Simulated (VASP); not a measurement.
# Al (P6_3/mmc) in VASP: notebook

Aim: see how the results for Al move with the level of theory and the settings. Levels: PBEsol, PBEsol+D3(BJ), LDA. Tasks: relaxation of shape and atoms at fixed volume, single point.

Everything below comes from runs of VASP 6.6.1. Logs are shortened: lines on timing, memory, paths and dates and some standing lists are left out, and cuts for length are marked.

## 1. The cell of the first run

It takes space group P6_3/mmc (No. 194, hexagonal). Conventional cell: a = 2.404 Å, b = 2.404 Å, c = 3.911 Å, α = 90.00°, β = 90.00°, γ = 120.00°. Al (site symmetry -6m2) has 12 Al at 2.40 Å within 3.2 Å.

This isn't the form of Al at room conditions, which is fcc.

## 2. Relaxation of shape and atoms at fixed volume, PBEsol

File INCAR:

```
PREC = Accurate
ENCUT = 500
EDIFF = 1E-7
ISMEAR = -1
SIGMA = 0.05
LREAL = F
LASPH = T
NELM = 120
ALGO = Normal
ISIF = 4
LWAVE = F
LCHARG = F
GGA = PS
IBRION = 2
NSW = 50
EDIFFG = -0.005
GGA_COMPAT = F
NELMIN = 4
```

File KPOINTS:

```
regular mesh
0
Gamma
  17 17 9
```

File POSCAR:

```
Al
1.0
    2.4038888987      0.0000000000      0.0000000000
   -1.2019444494      2.0818288541      0.0000000000
    0.0000000000      0.0000000000      3.9106712327
Al
2
Direct
    0.3333333333      0.6666666667      0.2500000000
    0.6666666667      0.3333333333      0.7500000000
```

Potentials or basis: VASP PAW PBE potentials, release 64 (Al).

Command:

```sh
$ cat potpaw_PBE.64/Al/POTCAR > POTCAR
$ mpirun -np 1 vasp_std > vasp.out
```

OUTCAR:

```text
PREC = Accurate
   ENCUT = 500
   EDIFF = 1E-7
   ISMEAR = -1
   LREAL = F
   LASPH = T
   NELM = 120
   ISIF = 4
   GGA = PS
   IBRION = 2
   NSW = 50
   EDIFFG = -0.005
   NELMIN = 4

 ion  position               nearest neighbor table
   1  0.333  0.667  0.250-   2 2.40   2 2.40   2 2.40   2 2.40   2 2.40   2 2.40
   2  0.667  0.333  0.750-   1 2.40   1 2.40   1 2.40   1 2.40   1 2.40   1 2.40

  LATTYP: Found a hexagonal cell.
 ALAT       =     2.4038888987
 C/A-ratio  =     1.6268103051

  Lattice vectors:

 A1 = (   2.4038888987,   0.0000000000,   0.0000000000)
 A2 = (  -1.2019444494,   2.0818288541,   0.0000000000)
 A3 = (   0.0000000000,   0.0000000000,   3.9106712327)

Analysis of symmetry for initial positions (statically):
=====================================================================
 Subroutine PRICEL returns:
 Original cell was already a primitive cell.

 Routine SETGRP: Setting up the symmetry group for a
 hexagonal supercell.

 Subroutine GETGRP returns: Found 24 space group operations
 (whereof 12 operations were pure point group operations)
 out of a pool of 24 trial point group operations.

The static configuration has the point symmetry D_3d.
 The point group associated with its full space group is D_6h.

Analysis of symmetry for dynamics (positions and initial velocities):
=====================================================================
 Subroutine PRICEL returns:
 Original cell was already a primitive cell.

 Routine SETGRP: Setting up the symmetry group for a
 hexagonal supercell.

 Subroutine GETGRP returns: Found 24 space group operations
 (whereof 12 operations were pure point group operations)
 out of a pool of 24 trial point group operations.

The dynamic configuration has the point symmetry D_3d.
 The point group associated with its full space group is D_6h.

 Subroutine INISYM returns: Found 24 space group operations
 (whereof 12 operations are pure point group operations),
 and found     1 'primitive' translations

----------------------------------------------------------------------------------------

                                     Primitive cell

  volume of cell :      19.5709

  direct lattice vectors                    reciprocal lattice vectors
     2.403888899  0.000000000  0.000000000     0.415992603  0.240173441  0.000000000
    -1.201944449  2.081828854  0.000000000     0.000000000  0.480346883  0.000000000
     0.000000000  0.000000000  3.910671233     0.000000000  0.000000000  0.255710578

  length of vectors
     2.403888899  2.403888899  3.910671233     0.480346883  0.480346883  0.255710578

  position of ions in fractional coordinates (direct lattice)
     0.333333333  0.666666667  0.250000000
     0.666666667  0.333333333  0.750000000

  ion indices of the primitive-cell ions
   primitive index   ion index
                 1           1
                 2           2

----------------------------------------------------------------------------------------

 KPOINTS: regular mesh

Automatic generation of k-mesh.
 Grid dimensions read from file:
 generate k-points for:   17   17    9

 Generating k-lattice:

  Cartesian coordinates                     Fractional coordinates (reciprocal lattice)
     0.024470153  0.014127849  0.000000000     0.058823529 -0.000000000  0.000000000
     0.000000000  0.028255699  0.000000000     0.000000000  0.058823529  0.000000000
     0.000000000  0.000000000  0.028412286     0.000000000  0.000000000  0.111111111

  Length of vectors
     0.028255699  0.028255699  0.028412286

  Shift w.r.t. Gamma in fractional coordinates (k-lattice)
     0.000000000  0.000000000  0.000000000

 Subroutine IBZKPT returns following result:
 ===========================================

 Found    165 irreducible k-points:

 Following reciprocal coordinates:
            Coordinates               Weight
  0.000000  0.000000  0.000000      1.000000
  0.058824  0.000000  0.000000      6.000000
  0.117647  0.000000  0.000000      6.000000
  0.176471  0.000000  0.000000      6.000000
  0.235294  0.000000  0.000000      6.000000
  0.294118  0.000000  0.000000      6.000000
[... 16 lines left out ...]
  0.411765  0.117647  0.000000     12.000000
  0.176471  0.176471  0.000000      6.000000
 [... further k-points ...]
   k-points           NKPTS =    165   k-points in BZ     NKDIM =    165   number of bands    NBANDS=      7
   number of dos      NEDOS =    301   number of ions     NIONS =      2
   total plane-waves  NPLWV =   9720
   dimension x,y,z NGX =    18 NGY =   18 NGZ =   30
   dimension x,y,z NGXF=    36 NGYF=   36 NGZF=   60
   ions per type =               2
   NGX,Y,Z   is equivalent  to a cutoff of  12.45, 12.45, 12.75 a.u.
   NGXF,Y,Z  is equivalent  to a cutoff of  24.90, 24.90, 25.51 a.u.
 SYSTEM =  unknown system
   PREC   = accura    normal or accurate (medium, high low for compatibility)
   ISTART =      0    job   : 0-new  1-cont  2-samecut
   ICHARG =      2    charge: 1-file 2-atom 10-const
   ISPIN  =      1    spin polarized calculation?
   LNONCOLLINEAR =      F non collinear calculations
   LSORBIT =      F    spin-orbit coupling
   LASPH  =      T    aspherical Exc in radial PAW
   ENCUT  =  500.0 eV  36.75 Ry    6.06 a.u.   4.38  4.38  7.13*2*pi/ulx,y,z
   NELM   =    120;   NELMIN=  4; NELMDL= -5     # of ELM steps
   EDIFF  = 0.1E-06   stopping-criterion for ELM
   LREAL  =      F    real-space projection
   EDIFFG = -.5E-02   stopping-criterion for IOM
   NSW    =     50    number of steps for IOM
   IBRION =      2    ionic relax: 0-MD 1-quasi-New 2-CG
   NFREE  =      1    steps in history (QN), initial steepest desc. (CG)
   ISIF   =      4    stress and relaxation
   ISYM   =      2    0-nonsym 1-usesym 2-fastsym
   POTIM  = 0.5000    time-step for ionic-motion
   TEBEG  =    0.0;   TEEND  =   0.0 temperature during run
   PSTRESS=    0.0 pullay stress
   NELECT =       6.0000    total number of electrons
   NUPDOWN=      -1.0000    fix difference up-down
   EMIN   =  10.00;   EMAX   =-10.00  energy-range for DOS
   EFERMI =   0.00;   METHOD = LEGACY
   ISMEAR =    -1;   SIGMA  =   0.05  broadening in eV -4-tet -1-fermi 0-gaus
   EFERMI_NEDOS =   21; number of points for ismear=-14 and -15
   IALGO  =     38    algorithm
   IMIX   =      4    mixing-type and parameters
     AMIX     =   0.40;   BMIX     =  1.00
     AMIX_MAG =   1.60;   BMIX_MAG =  1.00
  volume/ion in A,a.u.               =       9.79        66.04
  Fermi-wavevector in a.u.,A,eV,Ry     =   1.103880  2.086030 16.579379  1.218550
  Thomas-Fermi vector in A             =   2.240344
   LORBIT       =      0    0 simple, 1 ext, 2 COOP (PROOUT), +10 PAW based schemes
   GGA     = PS    functional components
   LHFCALC =     F    Hartree Fock is set to
   AEXX    =    0.0000 exact exchange contribution
   IVDW    =     0    specifies the selected vdW correction
   LEPSILON=     F    determine dielectric tensor
   LRPA    =     F    only Hartree local field effects (RPA)
 conjugate gradient relaxation of ions
 non-spin polarized calculation
  energy-cutoff  :      500.00
  volume of cell :       19.57
 maximum number of plane-waves:       525
 NGX is ok and might be reduce to    18

--------------------------------------- Ionic step        1  -------------------------------------------

 number of electron       6.0000000 magnetization

 Free energy of the ion-electron system (eV)
  ---------------------------------------------------
  ext. energy  EPLUGINS =         0.00000000
  ---------------------------------------------------
  free energy    TOTEN  =        -5.00362518 eV

  energy without entropy =       -4.99895092  energy(sigma->0) =       -5.00128805

------------------------ aborting loop because EDIFF is reached ----------------------------------------

  FORCE on cell =-STRESS in cart. coord.  units (eV):
  Direction    XX          YY          ZZ          XY          YZ          ZX
  --------------------------------------------------------------------------------------
  -------------------------------------------------------------------------------------
  Total       14.3985907     14.3985907     14.6036738     -0.0000000      0.0000000      0.0000000
  in kB     1178.7449533   1178.7449532   1195.5341472     -0.0000000      0.0000000      0.0000000
  external PRESSURE =    1184.3413512 kB  Pullay stress =       0.0000000 kB
[... 57 lines left out ...]
  energy  without entropy=       -4.9990805787  energy(sigma->0) =       -5.00145038

--------------------------------------- Ionic step        3  -------------------------------------------

 number of electron       6.0000000 magnetization

 Free energy of the ion-electron system (eV)
  ---------------------------------------------------
  ext. energy  EPLUGINS =         0.00000000
  ---------------------------------------------------
  free energy    TOTEN  =        -5.00386122 eV

  energy without entropy =       -4.99911964  energy(sigma->0) =       -5.00149043

 E-fermi :  14.5713     XC(G=0): -12.3402

 val. band max:       14.5694409309   @ k =   0.1765   0.1176   0.2222
 cond. band min:      14.6001796193   @ k =   0.2353   0.0588   0.2222
 fundamental gap:      0.0307386884
 Fermi energy:        14.5713207055

 k-point     1 :       0.0000    0.0000    0.0000
  band No.  band energies     occupation
      1      -0.5902      2.00000
      2       7.8086      2.00000
      3       9.3846      2.00000
      4      28.6648      0.00000
      5      28.6648      0.00000
      6      29.6964      0.00000
      7      29.9532      0.00000
[... 221 lines left out ...]
 k-point    24 :       0.1765    0.1765    0.0000
  band No.  band energies     occupation
      1       2.5302      2.00000
      2      10.5631      2.00000
      3      11.9052      2.00000
      4      16.7628      0.00000
      5      18.8260      0.00000
      6      24.3766      0.00000
      7      25.2531      0.00000

 [... further k-points ...]
[... 5 lines left out ...]
  --------------------------------------------------------------------------------------
  -------------------------------------------------------------------------------------
  Total       14.4695344     14.4695344     14.4695903     -0.0000000     -0.0000000      0.0000000
  in kB     1184.5527844   1184.5527843   1184.5573602     -0.0000000     -0.0000000      0.0000000
  external PRESSURE =    1184.5543097 kB  Pullay stress =       0.0000000 kB
[... 17 lines left out ...]
  FREE ENERGIE OF THE ION-ELECTRON SYSTEM (eV)
  ---------------------------------------------------
  free  energy   TOTEN  =        -5.0038612182 eV

  energy  without entropy=       -4.9991196433  energy(sigma->0) =       -5.00149043

 reached required accuracy - stopping structural energy minimisation
```

It took 24 s on 1 thread of Intel Xeon 8481C, shared host; peak memory 0.13 GiB.

What came out:

```
Free energy               : -5.0039 eV
Energy gained by relaxing : 0.1 meV/atom
Ionic steps               : 3
Pressure after relaxing   : 118.5 GPa
Band gap on the k mesh    : zero (bands 3 and 4 overlap by 7.67 eV)
```

The path:
| step | energy change (eV) | largest force (eV/Å) | pressure (GPa) | volume (Å³) |
| --- | --- | --- | --- | --- |
| 1 | 0.0000 | 0.0000 | 118.43 | 19.57 |
| 2 | -0.0002 | 0.0000 | 118.47 | 19.57 |
| 3 | -0.0002 | 0.0000 | 118.46 | 19.57 |

Final structure:
```yaml
crystal:
  lattice:
    - [2.40110, 0.00000, 0.00000]
    - [-1.20055, 2.07942, 0.00000]
    - [0.00000, 0.00000, 3.91975]
  atoms:
    - { symbol: Al, position: [0.33333, 0.66667, 0.25000] }
    - { symbol: Al, position: [0.66667, 0.33333, 0.75000] }
```

Caveat: the PAW data sets were made with another functional, which shifts forces and pressure a little.

(Part 1 of 2 ends here.)

The gap in the log of VASP goes by the Fermi energy; the results here count the filled bands.